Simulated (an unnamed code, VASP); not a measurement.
## Two plane-wave programs on K2SiB2

The input INCAR:

```
  ALGO = Normal
  EDIFF = 1E-6
  EDIFFG = -0.04
  ENCUT = 600
  GGA = PE
  IBRION = 2
  ISIF = 3
  ISMEAR = 0
  LASPH = True
  LCHARG = False
  LREAL = False
  LWAVE = False
  NELM = 80
  NSW = 90
  PREC = Accurate
  SIGMA = 0.1
```

The input KPOINTS:

```
k-points
0
Gamma
  6 6 4
```

The input POSCAR:

```
K2SiB2
1.0
    5.0053854600      0.0000000000      0.0000000000
   -2.5026927300      4.3347909700      0.0000000000
    0.0000000000      0.0000000000      4.8708532700
K Si B
2 1 2
Direct
    0.3333333300      0.6666666700      0.2757999900
    0.6666666700      0.3333333300      0.7242000100
    0.0000000000      0.0000000000      0.0000000000
    0.0000000000      0.0000000000      0.3794000100
    0.0000000000      0.0000000000      0.6205999900
```

Input for the unnamed code:

```yaml
crystal:
  lattice:
    - [5.00538546, 0.0, 0.0]
    - [-2.50269273, 4.33479097, 0.0]
    - [0.0, 0.0, 4.87085327]
  atoms:
    - { symbol: K, position: [0.33333333, 0.66666667, 0.27579999] }
    - { symbol: K, position: [0.66666667, 0.33333333, 0.72420001] }
    - { symbol: Si, position: [0.0, 0.0, 0.0] }
    - { symbol: B, position: [0.0, 0.0, 0.37940001] }
    - { symbol: B, position: [0.0, 0.0, 0.62059999] }
basis:
  ecutwfc: 420
kpoints:
  mp_grid: { grid: [6, 6, 4] }
hamiltonian:
  xc: pbe
scf:
  occupations: { method: gaussian, width: 0.1 }
  lower_state_search: "off"
output:
  forces: true
  stress: true
  eigenvalues: true
relax:
  adjacent_minimum: "off"
  f_tol: 0.04
  max_steps: 70
  cell: { stress_tol: 0.4 }
```

Change from the starting cell: species swapped into the Rb2PtC2 type (P-3m1, No. 164).

Alike in both runs: task relaxation of cell and atoms; functional PBE; k mesh 6 × 6 × 4; occupations gaussian, width 0.1 eV; no spin polarisation.

```csv
,VASP,unnamed code
version,VASP 6.6.1,unnamed code
potentials or method,"VASP PAW PBE potentials, release 64 (K_sv, Si, B), cutoff 600 eV","scalar-relativistic, plane waves, PAW"
valence electrons in the cell,28,28
```

VASP gave:

| Quantity | Value |
| --- | --- |
| gap on the k mesh at the Fermi level, each at its own relaxed structure (eV) | none |
| relaxed volume (Å³/atom) | 27.22 |
| relaxed length of the cell vector where the two differ most in proportion (Å) | 5.469 |

What did the unnamed code give for the same quantities?

gap on the k mesh at the Fermi level, each at its own relaxed structure (eV): none; relaxed volume (Å³/atom): 27.10; relaxed length of the cell vector where the two differ most in proportion (Å): 5.459.

A gap of «none» marks a metal or a gap that the smearing closes.

Noted on VASP's run: the volume moved by over 15 %.

Run times:

|  | unnamed code | VASP |
| --- | --- | --- |
| wall time | 21 s | not given |
| run on | 1 thread | 1 core |
| processor | Arm Neoverse V2 | Intel Xeon Platinum 8488C (Sapphire Rapids) |
| launch command | `dft run input.yaml --threads 1 --pin off --max-ram 2560MiB --backend cpu --events-out ev --progress --plain --runs-dir out` | `mpirun -np 1 vasp_std > vasp.out` |

Each run was timed once on a host shared with other jobs, which can slow it. The unnamed code's time covers its whole relaxation, of 7 steps. The unnamed code was a development build.
